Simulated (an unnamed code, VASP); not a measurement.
**Nb2MoN3: VASP beside the unnamed code**

```
CELL_PARAMETERS angstrom
5.38999 0.00000 0.00000
-2.69500 4.66787 0.00000
0.00000 0.00000 2.86032
ATOMIC_POSITIONS crystal
Nb 0.33333 0.66667 0.50000
Nb 0.66667 0.33333 0.50000
Mo 0.00000 0.00000 0.50000
N 0.00000 0.50000 0.00000
N 0.50000 0.00000 0.00000
N 0.50000 0.50000 0.00000
```

Change from the starting cell: species swapped into the GdB2Ir3 type (P6/mmm, No. 191).

Alike in both runs: functional PBE; k mesh 3 × 3 × 4; occupations gaussian, width 0.15 eV; collinear spin.

The unnamed code relaxed the structure, and its values are those at the end. VASP's run is a single point on that final structure, the one shown.

|  | VASP | unnamed code |
| --- | --- | --- |
| version | VASP 6.6.1 | unnamed code |
| potentials or method | VASP PAW PBE potentials, release 64 (Nb_sv, Mo_sv, N) | scalar-relativistic, plane waves, PAW |
| plane-wave cutoff (eV) | 600 | 420 |
| valence electrons in the cell | 55 | 55 |

|  | VASP | unnamed code | unnamed code less VASP |
| --- | --- | --- | --- |
| gap on the k mesh at the Fermi level (eV) | none | none | - |
| pressure (GPa) | -0.2 | 0.3 | +0.48 |
| net moment per atom (μB) | 0.03 | 0.00 | -0.029 |
| size of the moment on the site where the two differ most (μB) | 0.15 | 0.00 | -0.148 |

Site moments also hang on the region over which each program counts them. A gap of «none» marks a metal or a gap that the smearing closes. The unnamed code's warnings: seeded moment not kept.

The k mesh is coarse, so the values compare programs but aren't converged.

Time and hardware:

- unnamed code: 23 s of wall time on 1 thread of an Intel Xeon Platinum 8488C (Sapphire Rapids), started by `dft run input.yaml --threads 1 --pin off --max-ram 2560MiB --backend cpu --events-out ev --progress --plain --runs-dir out`.

Each run was timed once on a host shared with other jobs, which can slow it. The unnamed code's time covers its whole relaxation, of 5 steps. The unnamed code was a development build.
